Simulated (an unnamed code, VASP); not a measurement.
## CdS: VASP beside the unnamed code

```xyz
4
Lattice="4.1348 0.0413 0.0413 -2.0316 3.5602 0.0151 0.0675 0.0675 6.7490" Properties=species:S:1:pos:R:3 pbc="T T T"
Cd    0.0239    2.3872    0.0239
Cd    2.1131    1.2480    3.4071
S     0.0499    2.4132    2.6222
S     2.1391    1.2740    6.0055
```

Change from the starting cell: equal xy, yz and zx shear strains of +2 %, PAW files.

Alike in both runs: task electric field gradients; functional PBE; k mesh 7 × 7 × 4; occupations fermi-dirac, width 0.01 eV; no spin polarisation.

|  | VASP | unnamed code |
| --- | --- | --- |
| version | VASP 6.6.1 | unnamed code |
| potentials or method | VASP PAW PBE potentials, release 64 (Cd, S) | PAW with the unnamed code's default frozen-core files, scalar-relativistic |
| plane-wave cutoff (eV) | 520 | 420 |
| valence electrons in the cell | 36 | 52 |

|  | VASP | unnamed code | unnamed code less VASP |
| --- | --- | --- | --- |
| gap on the k mesh at the Fermi level (eV) | 1.20 | 1.19 | -0.003 |
| pressure (GPa) | 2.9 | 2.6 | -0.36 |
| traceless stress, the component that is largest in VASP (GPa) | -1.57 | -1.52 | +0.055 |
| rms of the force components (eV/Å) | 0.189 | 0.183 | -0.0061 |
| size of Vzz on the site where it differs most (V/Å²) | 36.7 | 33.3 | -3.45 |

Atom by atom the forces differ by 0.006 eV/Å (rms over components). VASP's potentials hold 36 valence electrons a cell and the unnamed code's 52, so a difference there can come from the potentials and not from the codes.

Cost of the runs:

|  | VASP | unnamed code |
| --- | --- | --- |
| wall time | not given | 19 s |
| run on | 1 core | 1 thread |
| processor | Intel Xeon Platinum 8259CL (Skylake/Cascade Lake) | Arm Neoverse V2 |
| launch command | `mpirun -np 1 vasp_std > vasp.out` | `dft run input.yaml --threads 1 --pin off --max-ram 4096MiB --backend cpu --events-out ev --progress --plain --runs-dir out` |

Each time is that of a single run on a host shared with other jobs, which can slow it. A run may also have computed things that aren't shown. The unnamed code was a development build.
